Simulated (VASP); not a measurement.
Input of a VASP 6.6.1 run:

File INCAR:

```
  PREC = Accurate
  ENCUT = 520
  EDIFF = 1E-6
  ISMEAR = 0
  SIGMA = 0.02
  LREAL = False
  LASPH = True
  NELM = 80
  ALGO = Normal
  ISIF = 2
  LWAVE = False
  LCHARG = False
  GGA = PE
  NBANDS = 49
```

The input KPOINTS:

```
regular mesh
0
Gamma
  12 12 2
```

Contents of POSCAR:

```
WS2
1.0
    3.0921149708      0.0000000000      0.0000000000
   -1.5460574854      2.6778501161      0.0000000000
    0.0000000000      0.0000000000     21.7506374188
W S
3 6
Direct
    0.6666666667      0.3333333333      0.3326561746
    0.3333333333      0.6666666667      0.6659895079
    0.0000000000      0.0000000000      0.9993228412
    0.3333333333      0.6666666667      0.2588340166
    0.6666666667      0.3333333333      0.0731431422
    0.0000000000      0.0000000000      0.5921673499
    0.3333333333      0.6666666667      0.4064764755
    0.6666666667      0.3333333333      0.9255006832
    0.0000000000      0.0000000000      0.7398098089
```

Potentials or basis: VASP PAW PBE potentials, release 64 (W_sv, S).

Run with:

```sh
$ cat potpaw_PBE.64/W_sv/POTCAR potpaw_PBE.64/S/POTCAR > POTCAR
$ mpirun -np 1 vasp_std > vasp.out
```

Task: What does it give for the band gap on the k mesh?

Result: 1.65 eV.

Task: Predict the pressure.

Result: 5.6 GPa.

Task: Predict the largest force.

Result: 0.007 eV/Å.

Stress tensor (GPa, compression positive):
```
8.29 0.00 0.00
0.00 8.29 0.00
0.00 0.00 0.14
```

Caveat: the stress differs along the axes, from 0 to 8 GPa; spin-orbit coupling is left out, which moves the levels of the heavy elements; this functional lacks dispersion, which binds layers or chains, so the pressure and a relaxed spacing across them are unreliable. A k mesh can miss the band edges.

The PBE single point behind this (9 atoms in its input) took 5.4 min of wall time on one MPI rank of Intel Xeon Platinum 8488C (Sapphire Rapids). The host was shared with other jobs, which can slow a run.
